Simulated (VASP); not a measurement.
# GaP (P4/nmm) in VASP: single point with PBE

Aim: the single point of GaP with PBE.

Everything below comes from runs of VASP 6.6.1. Logs are shortened: lines on timing, memory, paths and dates and some standing lists are left out, and cuts for length are marked.

## (1) The cell of the first run

The structure is tetragonal, space group P4/nmm (No. 129). The conventional cell has a = 4.252 Å, b = 4.252 Å, c = 4.286 Å, α = 90.00°, β = 90.00°, γ = 90.00°. Ga (site symmetry -4m2) has 8 P at 2.71 to 3.36 Å and 4 Ga at 3.01 Å within 3.6 Å. P (site symmetry 4mm) has 8 Ga at 2.71 to 3.36 Å and 4 P at 3.14 Å within 3.6 Å.

## (2) Single point, PBE

INCAR

```
PREC = Accurate ; ENCUT = 520
EDIFF = 1E-6 ; ISMEAR = 0
SIGMA = 0.1 ; LREAL = False
LASPH = True ; NELM = 100
ALGO = Normal ; ISIF = 2
LWAVE = False ; LCHARG = False
GGA = PE ; NBANDS = 26
```

KPOINTS

```
regular mesh
0
Gamma
  4 4 4
```

POSCAR

```
GaP
1.0
    4.2517400465      0.0000000000      0.0000000000
    0.0000000000      4.2517400465      0.0000000000
    0.0000000000      0.0000000000      4.2858512886
Ga P
2 2
Direct
    0.5000000000      0.5000000000      0.0000000000
    0.0000000000      0.0000000000      0.0000000000
    0.5000000000      0.0000000000      0.3939099198
    0.0000000000      0.5000000000      0.6060900802
```

Potentials or basis: VASP PAW PBE potentials, release 64 (Ga_d, P).

Run with:

```bash
$ cat potpaw_PBE.64/Ga_d/POTCAR potpaw_PBE.64/P/POTCAR > POTCAR
$ mpirun -np 1 vasp_std > vasp.out
```

OUTCAR:

```text
PREC = Accurate
   ENCUT = 520
   EDIFF = 1E-6
   ISMEAR = 0
   LREAL = False
   LASPH = True
   NELM = 100
   ISIF = 2
   GGA = PE

 ion  position               nearest neighbor table
   1  0.500  0.500  0.000-   3 2.71   4 2.71   3 2.71   4 2.71
   2  0.000  0.000  0.000-   3 2.71   4 2.71   4 2.71   3 2.71
   3  0.500  0.000  0.394-   1 2.71   2 2.71   1 2.71   2 2.71
   4  0.000  0.500  0.606-   1 2.71   2 2.71   2 2.71   1 2.71

  LATTYP: Found a simple tetragonal cell.
 ALAT       =     4.2517400465
 C/A-ratio  =     1.0080228899

  Lattice vectors:

 A1 = (   4.2517400465,   0.0000000000,   0.0000000000)
 A2 = (   0.0000000000,   4.2517400465,   0.0000000000)
 A3 = (   0.0000000000,   0.0000000000,   4.2858512886)

Analysis of symmetry for initial positions (statically):
=====================================================================
 Subroutine PRICEL returns:
 Original cell was already a primitive cell.

 Routine SETGRP: Setting up the symmetry group for a
 simple tetragonal supercell.

 Subroutine GETGRP returns: Found 16 space group operations
 (whereof  8 operations were pure point group operations)
 out of a pool of 16 trial point group operations.

The static configuration has the point symmetry D_2d.
 The point group associated with its full space group is D_4h.

Analysis of symmetry for dynamics (positions and initial velocities):
=====================================================================
 Subroutine PRICEL returns:
 Original cell was already a primitive cell.

 Routine SETGRP: Setting up the symmetry group for a
 simple tetragonal supercell.

 Subroutine GETGRP returns: Found 16 space group operations
 (whereof  8 operations were pure point group operations)
 out of a pool of 16 trial point group operations.

The dynamic configuration has the point symmetry D_2d.
 The point group associated with its full space group is D_4h.

 Subroutine INISYM returns: Found 16 space group operations
 (whereof  8 operations are pure point group operations),
 and found     1 'primitive' translations

----------------------------------------------------------------------------------------

                                     Primitive cell

  volume of cell :      77.4766

  direct lattice vectors                    reciprocal lattice vectors
     4.251740047  0.000000000  0.000000000     0.235197822  0.000000000  0.000000000
     0.000000000  4.251740047  0.000000000     0.000000000  0.235197822  0.000000000
     0.000000000  0.000000000  4.285851289     0.000000000  0.000000000  0.233325875

  length of vectors
     4.251740047  4.251740047  4.285851289     0.235197822  0.235197822  0.233325875

  position of ions in fractional coordinates (direct lattice)
     0.500000000  0.500000000  0.000000000
     0.000000000  0.000000000  0.000000000
     0.500000000  0.000000000  0.393909920
     0.000000000  0.500000000  0.606090080

  ion indices of the primitive-cell ions
   primitive index   ion index
                 1           1
                 2           2
                 3           3
                 4           4

----------------------------------------------------------------------------------------

 KPOINTS: regular mesh

Automatic generation of k-mesh.
 Grid dimensions read from file:
 generate k-points for:    4    4    4

 Generating k-lattice:

  Cartesian coordinates                     Fractional coordinates (reciprocal lattice)
     0.058799456  0.000000000  0.000000000     0.250000000  0.000000000  0.000000000
     0.000000000  0.058799456  0.000000000     0.000000000  0.250000000  0.000000000
     0.000000000  0.000000000  0.058331469     0.000000000  0.000000000  0.250000000

  Length of vectors
     0.058799456  0.058799456  0.058331469

  Shift w.r.t. Gamma in fractional coordinates (k-lattice)
     0.000000000  0.000000000  0.000000000

 Subroutine IBZKPT returns following result:
 ===========================================

 Found     18 irreducible k-points:

 Following reciprocal coordinates:
            Coordinates               Weight
  0.000000  0.000000  0.000000      1.000000
  0.250000  0.000000  0.000000      4.000000
  0.500000  0.000000  0.000000      2.000000
  0.250000  0.250000  0.000000      4.000000
  0.500000  0.250000  0.000000      4.000000
  0.500000  0.500000  0.000000      1.000000
[... 10 lines left out ...]
  0.500000  0.250000  0.500000      4.000000
  0.500000  0.500000  0.500000      1.000000
   k-points           NKPTS =     18   k-points in BZ     NKDIM =     18   number of bands    NBANDS=     26
   number of dos      NEDOS =    301   number of ions     NIONS =      4
   total plane-waves  NPLWV =  32768
   dimension x,y,z NGX =    32 NGY =   32 NGZ =   32
   dimension x,y,z NGXF=    64 NGYF=   64 NGZF=   64
   ions per type =               2   2
   NGX,Y,Z   is equivalent  to a cutoff of  12.51, 12.51, 12.41 a.u.
   NGXF,Y,Z  is equivalent  to a cutoff of  25.02, 25.02, 24.83 a.u.
 SYSTEM =  unknown system
   PREC   = accura    normal or accurate (medium, high low for compatibility)
   ISTART =      0    job   : 0-new  1-cont  2-samecut
   ICHARG =      2    charge: 1-file 2-atom 10-const
   ISPIN  =      1    spin polarized calculation?
   LNONCOLLINEAR =      F non collinear calculations
   LSORBIT =      F    spin-orbit coupling
   LASPH  =      T    aspherical Exc in radial PAW
   ENCUT  =  520.0 eV  38.22 Ry    6.18 a.u.   7.91  7.91  7.97*2*pi/ulx,y,z
   NELM   =    100;   NELMIN=  2; NELMDL= -5     # of ELM steps
   EDIFF  = 0.1E-05   stopping-criterion for ELM
   LREAL  =      F    real-space projection
   EDIFFG = 0.1E-04   stopping-criterion for IOM
   NSW    =      0    number of steps for IOM
   IBRION =     -1    ionic relax: 0-MD 1-quasi-New 2-CG
   NFREE  =      0    steps in history (QN), initial steepest desc. (CG)
   ISIF   =      2    stress and relaxation
   ISYM   =      2    0-nonsym 1-usesym 2-fastsym
   POTIM  = 0.5000    time-step for ionic-motion
   TEBEG  =    0.0;   TEEND  =   0.0 temperature during run
   PSTRESS=    0.0 pullay stress
   NELECT =      36.0000    total number of electrons
   NUPDOWN=      -1.0000    fix difference up-down
   EMIN   =  10.00;   EMAX   =-10.00  energy-range for DOS
   EFERMI =   0.00;   METHOD = LEGACY
   ISMEAR =     0;   SIGMA  =   0.10  broadening in eV -4-tet -1-fermi 0-gaus
   EFERMI_NEDOS =   21; number of points for ismear=-14 and -15
   IALGO  =     38    algorithm
   IMIX   =      4    mixing-type and parameters
     AMIX     =   0.40;   BMIX     =  1.00
     AMIX_MAG =   1.60;   BMIX_MAG =  1.00
  volume/ion in A,a.u.               =      19.37       130.71
  Fermi-wavevector in a.u.,A,eV,Ry     =   1.267999  2.396170 21.875731  1.607821
  Thomas-Fermi vector in A             =   2.401117
   LORBIT       =      0    0 simple, 1 ext, 2 COOP (PROOUT), +10 PAW based schemes
   GGA     = PE    functional components
   LHFCALC =     F    Hartree Fock is set to
   AEXX    =    0.0000 exact exchange contribution
   IVDW    =     0    specifies the selected vdW correction
   LEPSILON=     F    determine dielectric tensor
   LRPA    =     F    only Hartree local field effects (RPA)
 non-spin polarized calculation
 Gauss-broadening in eV      SIGMA  =   0.10
  energy-cutoff  :      520.00
  volume of cell :       77.48
 maximum number of plane-waves:      2104
 NGX is ok and might be reduce to    32
   NGX = 15   NGY = 15   NGZ = 15

 number of electron      35.9999987 magnetization

 Free energy of the ion-electron system (eV)
  ---------------------------------------------------
  ext. energy  EPLUGINS =         0.00000000
  ---------------------------------------------------
  free energy    TOTEN  =       -15.71975683 eV

  energy without entropy =      -15.70793558  energy(sigma->0) =      -15.71384620

 E-fermi :   5.4098     XC(G=0): -10.4665

 val. band max:        5.4060734104   @ k =   0.2500   0.0000   0.2500
 cond. band min:       5.7023774316   @ k =   0.5000   0.0000   0.5000
 fundamental gap:      0.2963040213
 Fermi energy:         5.4098450349

 k-point     1 :       0.0000    0.0000    0.0000
  band No.  band energies     occupation
      1      -9.4420      2.00000
      2      -9.4304      2.00000
      3      -9.3492      2.00000
      4      -9.3232      2.00000
      5      -9.3232      2.00000
      6      -9.2399      2.00000
[... 18 lines left out ...]
     25      12.2567      0.00000
     26      12.7135      0.00000

 k-point     2 :       0.2500    0.0000    0.0000
  band No.  band energies     occupation
      1      -9.4006      2.00000
      2      -9.3929      2.00000
      3      -9.3280      2.00000
      4      -9.3195      2.00000
      5      -9.3106      2.00000
      6      -9.2573      2.00000
[... 18 lines left out ...]
     25      11.8415      0.00000
     26      12.9051      0.00000

 k-point     3 :       0.5000    0.0000    0.0000
  band No.  band energies     occupation
      1      -9.3211      2.00000
      2      -9.3211      2.00000
      3      -9.2957      2.00000
      4      -9.2957      2.00000
      5      -9.2818      2.00000
      6      -9.2818      2.00000
[... 18 lines left out ...]
     25      11.8001      0.00000
     26      11.8001      0.00000

 k-point     4 :       0.2500    0.2500    0.0000
  band No.  band energies     occupation
      1      -9.3938      2.00000
      2      -9.3646      2.00000
      3      -9.3440      2.00000
      4      -9.2944      2.00000
      5      -9.2906      2.00000
      6      -9.2773      2.00000
[... 18 lines left out ...]
     25      10.6154      0.00000
     26      12.9667      0.00000
[... 322 lines left out ...]
      1      -9.3923      2.00000
      2      -9.3679      2.00000
      3      -9.3661      2.00000
      4      -9.3094      2.00000
      5      -9.2845      2.00000
      6      -9.2769      2.00000
[... 18 lines left out ...]
     25      11.4552      0.00000
     26      13.0063      0.00000

 k-point    17 :       0.5000    0.2500    0.5000
  band No.  band energies     occupation
      1      -9.3716      2.00000
      2      -9.3716      2.00000
      3      -9.3438      2.00000
      4      -9.3438      2.00000
      5      -9.2854      2.00000
      6      -9.2854      2.00000
[... 18 lines left out ...]
     25      13.5132      0.00000
     26      13.5132      0.00000

 k-point    18 :       0.5000    0.5000    0.5000
  band No.  band energies     occupation
      1      -9.3964      2.00000
      2      -9.3964      2.00000
      3      -9.3701      2.00000
      4      -9.3701      2.00000
      5      -9.2778      2.00000
      6      -9.2778      2.00000
[... 18 lines left out ...]
     25      14.6403      0.00000
     26      14.6406      0.00000

------------------------ aborting loop because EDIFF is reached ----------------------------------------

  FORCE on cell =-STRESS in cart. coord.  units (eV):
  Direction    XX          YY          ZZ          XY          YZ          ZX
  --------------------------------------------------------------------------------------
  -------------------------------------------------------------------------------------
  Total       -2.4296034     -2.4296034     -5.1062244      0.0000000      0.0000000      0.0000000
  in kB      -50.2429887    -50.2429887   -105.5941786      0.0000000      0.0000000      0.0000000
  external PRESSURE =     -68.6933854 kB  Pullay stress =       0.0000000 kB

 VOLUME and BASIS-vectors are now :
 -----------------------------------------------------------------------------
  energy-cutoff  :      520.00
  volume of cell :       77.48
      direct lattice vectors                 reciprocal lattice vectors
     4.251740047  0.000000000  0.000000000     0.235197822  0.000000000  0.000000000
     0.000000000  4.251740047  0.000000000     0.000000000  0.235197822  0.000000000
     0.000000000  0.000000000  4.285851289     0.000000000  0.000000000  0.233325875

 POSITION                                       TOTAL-FORCE (eV/Angst)
 -----------------------------------------------------------------------------------
      2.12587      2.12587      0.00000        -0.000000     -0.000000      0.000000
      0.00000      0.00000      0.00000         0.000000      0.000000      0.000000
      2.12587      0.00000      1.68824         0.000000      0.000000     -1.734425
      0.00000      2.12587      2.59761         0.000000     -0.000000      1.734425
 -----------------------------------------------------------------------------------
    total drift:                                0.000000     -0.000000     -0.000000

  FREE ENERGIE OF THE ION-ELECTRON SYSTEM (eV)
  ---------------------------------------------------
  free  energy   TOTEN  =       -15.7197568261 eV

  energy  without entropy=      -15.7079355777  energy(sigma->0) =      -15.71384620
```

Wall time 21 s (1 thread of AMD EPYC 7R43 (Zen 3), shared host); peak memory 0.15 GiB.

What came out:

- Free energy: -15.7198 eV
- Pressure: -6.9 GPa
- Largest force: 1.734 eV/Å
- Band gap on the k mesh: zero (band 18 reaches 6.34 eV, above the bottom of band 19 at 4.01 eV)

Forces on the atoms (eV/Å):
```
Ga   0.000  0.000  0.000
Ga   0.000  0.000  0.000
P    0.000  0.000 -1.734
P    0.000  0.000  1.734
```

Caveat: the k points lie up to 0.37 Å⁻¹ apart; forces of over 1 eV/Å act on the atoms, so gaps and moduli don't describe the material at rest.
